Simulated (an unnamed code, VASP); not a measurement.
**Two plane-wave programs on InP**

INCAR

```
PREC = Accurate ; ENCUT = 520
EDIFF = 1E-6 ; ISMEAR = 0
SIGMA = 0.15 ; LREAL = F
LASPH = T ; NELM = 100
ALGO = Normal ; ISIF = 2
LWAVE = F ; LCHARG = F
GGA = PE ; NBANDS = 16
```

File KPOINTS:

```
Automatic mesh
0
Gamma
  18 18 18
```

POSCAR

```
InP
1.0
    0.0000000000      2.7516003398      2.8809668312
    2.6779140728      0.0000000000      2.8809668312
    2.6779140728      2.7516003398      0.0000000000
In P
1 1
Direct
    0.0000000000      0.0000000000      0.0000000000
    0.5000000000      0.5000000000      0.5000000000
```

Input for the unnamed code:

```yaml
crystal:
  lattice:
    - [0.0, 2.7516003398, 2.8809668312]
    - [2.6779140728, 0.0, 2.8809668312]
    - [2.6779140728, 2.7516003398, 0.0]
  atoms:
    - { symbol: In, position: [0.0, 0.0, 0.0] }
    - { symbol: P, position: [0.5, 0.5, 0.5] }
basis:
  ecutwfc: 420
kpoints:
  mp_grid: { grid: [18, 18, 18] }
hamiltonian:
  xc: pbe
scf:
  occupations: { method: gaussian, width: 0.15 }
output:
  forces: true
  stress: true
  eigenvalues: true
```

Change from the starting cell: strain +e along x and -e along y -0.0133, strain +e along z and -e/2 along x and y +0.0400.

Alike in both runs: task single point; functional PBE; k mesh 18 × 18 × 18; occupations gaussian, width 0.15 eV; no spin polarisation.

|  | VASP | unnamed code |
| --- | --- | --- |
| version | VASP 6.6.1 | unnamed code |
| potentials or method | VASP PAW PBE potentials, release 64 (In_d, P) | scalar-relativistic, plane waves, PAW |
| plane-wave cutoff (eV) | 520 | 420 |
| valence electrons in the cell | 18 | 18 |

VASP gave:

| Quantity | Value |
| --- | --- |
| gap on the k mesh at the Fermi level (eV) | none |
| pressure (GPa) | 0.6 |
| traceless stress, the component that is largest in VASP (GPa) | -3.79 |

Task: What did the unnamed code give for the same quantities?

Result: gap on the k mesh at the Fermi level (eV): none; pressure (GPa): 0.7; traceless stress, the component that is largest in VASP (GPa): -3.81.

A gap of «none» marks a metal or a gap that the smearing closes. With one functional, cell and mesh, what is left measures potentials, basis and numerics.

Run times:

- unnamed code: 14 s of wall time on 1 thread of an Intel Xeon 6975P-C (Granite Rapids), started by `dft run input.yaml --threads 1 --pin off --max-ram 2048MiB --backend cpu --events-out ev --progress --plain --runs-dir out`.

Each run was timed once on a host shared with other jobs, which can slow it. A time includes anything else that the run computed. The unnamed code was a development build.
